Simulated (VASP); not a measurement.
Write the native input for VASP 6.6.1 that does the following.

- Task: single point
- Functional: PBE
- Potentials or basis: VASP PAW PBE potentials, release 64 (La, Be, Si)
- Cutoff: 520 eV
- k mesh: 9 × 9 × 9
- Occupations: fermi-dirac, width 0.1 eV
- Spin: no spin polarisation
- Dipole correction: no
- k mesh for the DOS: 14 × 14 × 14
- Occupations for the DOS: tetrahedron
- Further INCAR settings: ALGO = Normal; EDIFF = 1e-06; NBANDS = 20

The system is LaBe2Si2.

```
CELL_PARAMETERS angstrom
0.00000 4.06003 0.00000
4.06003 0.00000 0.00000
2.03002 2.03002 -4.68144
ATOMIC_POSITIONS crystal
La 0.00000 0.00000 0.00000
Be 0.75000 0.25000 0.50000
Be 0.25000 0.75000 0.50000
Si 0.37500 0.37500 0.25000
Si 0.62500 0.62500 0.75000
```

One way to write it, as run:

POSCAR

```
LaBe2Si2
1.0
    0.0000000000      4.0600310000      0.0000000000
    4.0600310000      0.0000000000      0.0000000000
    2.0300150000      2.0300150000     -4.6814440000
La Be Si
1 2 2
Direct
    0.0000000000      0.0000000000      0.0000000000
    0.7500000000      0.2500000000      0.5000000000
    0.2500000000      0.7500000000      0.5000000000
    0.3750000000      0.3750000000      0.2500000000
    0.6250000000      0.6250000000      0.7500000000
```

INCAR.step1

```
ALGO = Normal
EDIFF = 1E-6
ENCUT = 520
GGA = PE
GGA_COMPAT = False
ISIF = 2
ISMEAR = -1
LASPH = True
LCHARG = True
LMAXMIX = 6
LORBIT = 11
LREAL = False
LWAVE = False
NBANDS = 20
NEDOS = 2001
NELM = 200
PREC = Accurate
SIGMA = 0.1
```

KPOINTS.step1

```
k-points
0
Gamma
  9 9 9
```

INCAR.step2

```
ALGO = Normal
EDIFF = 1E-6
ENCUT = 520
GGA = PE
GGA_COMPAT = False
ICHARG = 11
ISIF = 2
ISMEAR = -5
LASPH = True
LCHARG = False
LMAXMIX = 6
LORBIT = 10
LREAL = False
LWAVE = False
NBANDS = 20
NEDOS = 2001
NELM = 200
PREC = Accurate
SIGMA = 0.1
```

KPOINTS.step2

```
k-points
0
Gamma
  14 14 14
```

Potentials or basis: VASP PAW PBE potentials, release 64 (La, Be, Si).

Run with:

```console
$ cat potpaw_PBE.64/La/POTCAR potpaw_PBE.64/Be/POTCAR potpaw_PBE.64/Si/POTCAR > POTCAR
$ cp INCAR.step1 INCAR
$ cp KPOINTS.step1 KPOINTS
$ mpirun -np 1 vasp_std > vasp.out
$ cp INCAR.step2 INCAR
$ cp KPOINTS.step2 KPOINTS
$ mpirun -np 1 vasp_std > vasp.out
```

It gave:

```json
{
  "Valence electrons inside the program's atomic spheres": "La 8.70; Be 1.00; Si 1.71"
}
```

Wall time 8.1 min on 1 thread of Intel Xeon 8481C (shared host), peak memory 0.54 GiB.
